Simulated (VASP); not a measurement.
# CmAs (Fm-3m) in VASP: equation of state

Aim: energy against volume of CmAs in PBE, for its equilibrium volume and stiffness.

Everything below comes from runs of VASP 6.6.1. Logs are shortened: lines on timing, memory, paths and dates and some standing lists are left out, and cuts for length are marked.

## (1) The cell of the first run

It takes space group Fm-3m (No. 225, cubic). Conventional cell: a = 5.821 Å, b = 5.821 Å, c = 5.821 Å, α = 90.00°, β = 90.00°, γ = 90.00°. Cm (site symmetry m-3m) has 6 As at 2.91 Å within 3.8 Å. Within 3.8 Å of As (site symmetry m-3m) lie 6 Cm at 2.91 Å.

## (2) Equation of state, PBE, collinear spin, 24.66 Å³/atom (24.66 Å³/atom)

File INCAR:

```
SYSTEM = CmAs
PREC     = Accurate       ! precision mode
ENCUT    = 520            ! plane-wave cutoff, eV
EDIFF    = 1E-7           ! SCF threshold, eV
ISMEAR   = -1             ! smearing method
SIGMA    = 0.05           ! smearing width, eV
LREAL    = .False.        ! projectors in reciprocal space
LASPH    = .True.         ! aspherical terms in the spheres
NELM     = 100            ! most SCF steps
ALGO     = Normal         ! electronic algorithm
ISIF     = 2              ! what is computed and relaxed
LWAVE    = .False.        ! write WAVECAR
LCHARG   = .False.        ! write CHGCAR
ISPIN    = 2              ! spin polarisation
MAGMOM   = 7 0            ! initial moments
LORBIT   = 11             ! projections on sites
LMAXMIX  = 6              ! l up to which the mixer works
GGA      = PE             ! functional
NBANDS   = 22             ! bands
```

File KPOINTS:

```
regular mesh
0
Gamma
  8 8 8
  0 0 0
```

File POSCAR:

```
CmAs
1.0
    0.0000000000      2.9106234901      2.9106234901
    2.9106234901      0.0000000000      2.9106234901
    2.9106234901      2.9106234901      0.0000000000
Cm As
1 1
Direct
    0.5000000000      0.5000000000      0.5000000000
    0.0000000000      0.0000000000      0.0000000000
```

Potentials or basis: VASP PAW PBE potentials, release 64 (Cm, As).

On the command line:

```console
$ cat potpaw_PBE.64/Cm/POTCAR potpaw_PBE.64/As/POTCAR > POTCAR
$ mpirun -np 1 vasp_std > vasp.out
```

OUTCAR:

```text
SYSTEM = CmAs
   PREC = Accurate
   ENCUT = 520
   EDIFF = 1E-7
   ISMEAR = -1
   LREAL = .False.
   LASPH = .True.
   NELM = 100
   ISIF = 2
   ISPIN = 2
   LORBIT = 11
   GGA = PE

 Found     29 irreducible k-points:

 Following reciprocal coordinates:
            Coordinates               Weight
  0.000000  0.000000  0.000000      1.000000
  0.125000  0.000000  0.000000      8.000000
  0.250000  0.000000  0.000000      8.000000
  0.375000  0.000000  0.000000      8.000000
  0.500000  0.000000  0.000000      4.000000
  0.125000  0.125000  0.000000      6.000000
   k-points           NKPTS =     29   k-points in BZ     NKDIM =     29   number of bands    NBANDS=     22
   number of dos      NEDOS =    301   number of ions     NIONS =      2
   total plane-waves  NPLWV =  32768
   dimension x,y,z NGX =    32 NGY =   32 NGZ =   32
   dimension x,y,z NGXF=    64 NGYF=   64 NGZF=   64
   ions per type =               1   1
   NGX,Y,Z   is equivalent  to a cutoff of  12.92, 12.92, 12.92 a.u.
   NGXF,Y,Z  is equivalent  to a cutoff of  25.85, 25.85, 25.85 a.u.
 SYSTEM =  CmAs
   PREC   = accura    normal or accurate (medium, high low for compatibility)
   ISTART =      0    job   : 0-new  1-cont  2-samecut
   ICHARG =      2    charge: 1-file 2-atom 10-const
   ISPIN  =      2    spin polarized calculation?
   LNONCOLLINEAR =      F non collinear calculations
   LSORBIT =      F    spin-orbit coupling
   LASPH  =      T    aspherical Exc in radial PAW
   ENCUT  =  520.0 eV  38.22 Ry    6.18 a.u.   7.65  7.65  7.65*2*pi/ulx,y,z
   NELM   =    100;   NELMIN=  2; NELMDL= -5     # of ELM steps
   EDIFF  = 0.1E-06   stopping-criterion for ELM
   LREAL  =      F    real-space projection
   EDIFFG = 0.1E-05   stopping-criterion for IOM
   NSW    =      0    number of steps for IOM
   IBRION =     -1    ionic relax: 0-MD 1-quasi-New 2-CG
   NFREE  =      0    steps in history (QN), initial steepest desc. (CG)
   ISIF   =      2    stress and relaxation
   ISYM   =      2    0-nonsym 1-usesym 2-fastsym
   POTIM  = 0.5000    time-step for ionic-motion
   TEBEG  =    0.0;   TEEND  =   0.0 temperature during run
   PSTRESS=    0.0 pullay stress
   NELECT =      23.0000    total number of electrons
   NUPDOWN=      -1.0000    fix difference up-down
   EMIN   =  10.00;   EMAX   =-10.00  energy-range for DOS
   EFERMI =   0.00;   METHOD = LEGACY
   ISMEAR =    -1;   SIGMA  =   0.05  broadening in eV -4-tet -1-fermi 0-gaus
   EFERMI_NEDOS =   21; number of points for ismear=-14 and -15
   IALGO  =     38    algorithm
   IMIX   =      4    mixing-type and parameters
     AMIX     =   0.40;   BMIX     =  1.00
     AMIX_MAG =   1.60;   BMIX_MAG =  1.00
  volume/ion in A,a.u.               =      24.66       166.40
  Fermi-wavevector in a.u.,A,eV,Ry     =   1.269564  2.399129 21.929787  1.611794
  Thomas-Fermi vector in A             =   2.402599
   LORBIT       =     11    0 simple, 1 ext, 2 COOP (PROOUT), +10 PAW based schemes
   GGA     = PE    functional components
   LHFCALC =     F    Hartree Fock is set to
   AEXX    =    0.0000 exact exchange contribution
   IVDW    =     0    specifies the selected vdW correction
   LEPSILON=     F    determine dielectric tensor
   LRPA    =     F    only Hartree local field effects (RPA)
 spin polarized calculation
  energy-cutoff  :      520.00
  volume of cell :       49.32
 maximum number of plane-waves:      1363
   NGX = 15   NGY = 15   NGZ = 15

 number of electron      22.9999999 magnetization       6.9488486

 Free energy of the ion-electron system (eV)
  ---------------------------------------------------
  ext. energy  EPLUGINS =         0.00000000
  ---------------------------------------------------
  free energy    TOTEN  =       -25.03823395 eV

  energy without entropy =      -25.03461821  energy(sigma->0) =      -25.03642608

 E-fermi :   7.9554     XC(G=0): -10.7376

 val. band max:        7.9161267834   @ k =   0.3750   0.3750   0.0000
 cond. band min:       8.0335387425   @ k =   0.5000   0.5000   0.0000
 fundamental gap:      0.1174119591
 Fermi energy:         7.9553841886

 spin component 1

 k-point     1 :       0.0000    0.0000    0.0000
  band No.  band energies     occupation
      1     -43.8655      1.00000
      2     -13.5856      1.00000
      3     -13.5856      1.00000
      4     -13.5856      1.00000
      5      -3.4578      1.00000
      6       4.8507      1.00000
[... 14 lines left out ...]
     21      10.6955      0.00000
     22      15.7817      0.00000
[... 102 lines left out ...]
  band No.  band energies     occupation
      1     -43.8641      1.00000
      2     -13.6416      1.00000
      3     -13.6037      1.00000
      4     -13.6037      1.00000
      5      -3.1672      1.00000
      6       4.6702      1.00000
[... 14 lines left out ...]
     21      13.4559      0.00000
     22      16.6302      0.00000

 [... further k-points ...]

 spin component 2

 k-point     1 :       0.0000    0.0000    0.0000
  band No.  band energies     occupation
      1     -40.1703      1.00000
      2     -10.8823      1.00000
      3     -10.8823      1.00000
      4     -10.8823      1.00000
      5      -3.3874      1.00000
      6       7.1098      1.00000
[... 14 lines left out ...]
     21      11.2933      0.00000
     22      16.6114      0.00000
[... 102 lines left out ...]
  band No.  band energies     occupation
      1     -40.1684      1.00000
      2     -10.9689      1.00000
      3     -10.9068      1.00000
      4     -10.9068      1.00000
      5      -3.0733      1.00000
      6       6.0005      1.00000
[... 14 lines left out ...]
     21      14.1455      0.00000
     22      17.4515      0.00000

 [... further k-points ...]
[... 5 lines left out ...]
  --------------------------------------------------------------------------------------
  -------------------------------------------------------------------------------------
  Total        1.1272616      1.1272616      1.1272616     -0.0000000     -0.0000000      0.0000000
  in kB       36.6224339     36.6224339     36.6224339     -0.0000000     -0.0000000      0.0000000
  external PRESSURE =      36.6224339 kB  Pullay stress =       0.0000000 kB

 VOLUME and BASIS-vectors are now :
 -----------------------------------------------------------------------------
  energy-cutoff  :      520.00
  volume of cell :       49.32
      direct lattice vectors                 reciprocal lattice vectors
     0.000000000  2.910623490  2.910623490    -0.171784500  0.171784500  0.171784500
     2.910623490  0.000000000  2.910623490     0.171784500 -0.171784500  0.171784500
     2.910623490  2.910623490  0.000000000     0.171784500  0.171784500 -0.171784500

 POSITION                                       TOTAL-FORCE (eV/Angst)
 -----------------------------------------------------------------------------------
      2.91062      2.91062      2.91062        -0.000000     -0.000000     -0.000000
      0.00000      0.00000      0.00000         0.000000      0.000000      0.000000
 -----------------------------------------------------------------------------------
    total drift:                               -0.000000     -0.000000      0.000000

  FREE ENERGIE OF THE ION-ELECTRON SYSTEM (eV)
  ---------------------------------------------------
  free  energy   TOTEN  =       -25.0382339511 eV

  energy  without entropy=      -25.0346182081  energy(sigma->0) =      -25.03642608

 total charge

# of ion       s       p       d       f       tot
--------------------------------------------------
    1        2.156   6.268   0.788   6.978  16.190
    2        1.211   1.656   0.022   0.000   2.889
--------------------------------------------------
tot          3.367   7.923   0.810   6.978  19.079

 magnetization (x)

# of ion       s       p       d       f       tot
--------------------------------------------------
    1        0.019  -0.100   0.173   6.636   6.728
    2       -0.012  -0.095   0.010   0.000  -0.096
--------------------------------------------------
tot          0.007  -0.194   0.183   6.636   6.633
```

OSZICAR:

```text
N       E                     dE             d eps       ncg     rms          rms(c)
DAV:   1     0.155898179192E+03    0.15590E+03   -0.10644E+04  2592   0.133E+03
DAV:   2    -0.190199862468E+01   -0.15780E+03   -0.14754E+03  2824   0.268E+02
DAV:   3    -0.264804958597E+02   -0.24578E+02   -0.24085E+02  3086   0.974E+01
[... 16 lines left out ...]
DAV:  20    -0.250382301317E+02   -0.46645E-05   -0.33643E-05  3712   0.632E-02    0.326E-02
DAV:  21    -0.250382327422E+02   -0.26106E-05   -0.22703E-06  3550   0.110E-02    0.206E-02
DAV:  22    -0.250382337093E+02   -0.96703E-06   -0.10336E-06  3684   0.937E-03    0.902E-03
DAV:  23    -0.250382339243E+02   -0.21507E-06   -0.25340E-07  2918   0.591E-03    0.342E-03
DAV:  24    -0.250382339511E+02   -0.26742E-07   -0.13888E-07  1958   0.430E-03
   1 F= -.25038234E+02 E0= -.25036426E+02  d E =-.361574E-02  mag=     6.9489
```

stdout:

```text
POSCAR found type information on POSCAR CmAs
 POSCAR found :  2 types and       2 ions
 scaLAPACK will be used
 LDA part: xc-table for (Slater+PW92), standard interpolation
 POSCAR, INCAR and KPOINTS ok, starting setup
 FFT: planning ... GRIDC
 FFT: planning ... GRID_SOFT
 FFT: planning ... GRID
 WAVECAR not read
 entering main loop
```

Run time: 2.3 min. Hardware: 1 thread of Intel Xeon Platinum 8375C at 2.90GHz (Ice Lake), shared host; peak memory 0.25 GiB.

What came out:

```yaml
Free_energy: -25.0382 eV
Pressure: 3.7 GPa
Net_moment: 6.95 μB per cell
Site_moments: Cm +6.73; As -0.10 μB
Valence_electrons_inside_the_program's_atomic_spheres: Cm 16.19; As 2.89
```

Caveat: the magnetic or orbital state may not be the lowest; the cell stands under pressure; spin-orbit coupling is left out, which moves the levels of the heavy elements.

(Continued in part 2 of 2.)
